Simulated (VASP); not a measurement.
A run of VASP 6.6.1 is set up as follows.

The input INCAR:

```
SYSTEM = GaF
ALGO = Normal
EDIFF = 1E-6
ENCUT = 600
GGA = PE
GGA_COMPAT = .False.
ISIF = 2
ISMEAR = -1
LASPH = .True.
LCHARG = .False.
LREAL = .False.
LWAVE = .False.
NBANDS = 17
NELM = 120
PREC = Accurate
SIGMA = 0.05
```

Contents of KPOINTS:

```
k-points
0
Gamma
  9 9 7
  0 0 0
```

Contents of POSCAR:

```
GaF
1.0
    2.8876551000      0.0000000000      0.0000000000
    0.0000000000      2.8876551000      0.0000000000
    0.0000000000      0.0000000000      3.9161309000
Ga F
1 1
Direct
    0.0000000000      0.0000000000      0.0000000000
    0.5000000000      0.5000000000      0.5000000000
```

Potentials or basis: VASP PAW PBE potentials, release 64 (Ga_d, F).

The run is started by

```bash
$ cat potpaw_PBE.64/Ga_d/POTCAR potpaw_PBE.64/F/POTCAR > POTCAR
$ mpirun -np 1 vasp_std > vasp.out
```

Problem. Estimate the band gap on the k mesh.

Solution. 0.32 eV (least direct gap 1.57 eV).

Problem. Estimate the pressure.

Solution. -4.0 GPa.

Stress tensor (GPa, compression positive):
```
  1.13   0.00   0.00
  0.00   1.13   0.00
  0.00   0.00 -14.22
```

Caveat: the cell stands under tension; an odd mesh through Γ misses points on the zone boundary, where band edges can lie.

Cost: the PBE single point behind this (2 atoms in its input) took 35 s on one MPI rank of Intel Xeon 8259CL. The host was shared with other jobs.
